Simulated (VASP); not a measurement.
Input of a VASP 6.6.1 run:

INCAR

```
ALGO     = Normal         # electronic algorithm
EDIFF    = 1E-6           # SCF threshold, eV
ENCUT    = 520            # plane-wave cutoff, eV
GGA      = PE             # functional
ISIF     = 2              # what is computed and relaxed
ISMEAR   = 0              # smearing method
LASPH    = True           # aspherical terms in the spheres
LCHARG   = True           # write CHGCAR
LELF     = True           # ELF
LREAL    = False          # projectors in reciprocal space
LVHAR    = True         
LWAVE    = False          # write WAVECAR
NBANDS   = 22             # bands
NELM     = 80             # most SCF steps
PREC     = Accurate       # precision mode
SIGMA    = 0.1            # smearing width, eV
```

The input KPOINTS:

```
k-points
0
Gamma
  8 8 8
```

File POSCAR:

```
InSb3
1.0
   -0.0085756943      3.8678658026      3.8562544643
    3.8771245168     -0.0173031708      3.8649819408
    3.8890394195      3.8885081818     -0.0292180735
In Sb
1 3
Direct
    0.0002253229     -0.0047080619      0.0056515191
    0.2455093549      0.2597560847      0.2484451405
    0.7547410039      0.7468718335      0.7461655583
    0.4995256361      0.4980788261      0.4997364645
```

Potentials or basis: VASP PAW PBE potentials, release 64 (In_d, Sb).

Run with:

```console
$ cat potpaw_PBE.64/In_d/POTCAR potpaw_PBE.64/Sb/POTCAR > POTCAR
$ mpirun -np 1 vasp_std > vasp.out
```

(1) Predict the pressure.

(2) What does it give for the band gap on the k mesh?

## Answers

(1) -3.3 GPa.

(2) zero (bands 14 and 15 overlap by 3.12 eV).

Caveat: the cell differs from its parent crystal (atoms moved at random and the cell strained at random); the cell stands under tension; spin-orbit coupling is left out, which moves the levels of the heavy elements.

Run time: the PBE single point behind this (4 atoms in its input) took 12 min of wall time on one MPI rank of Intel Xeon 8259CL. The host was shared, so the time is rough.
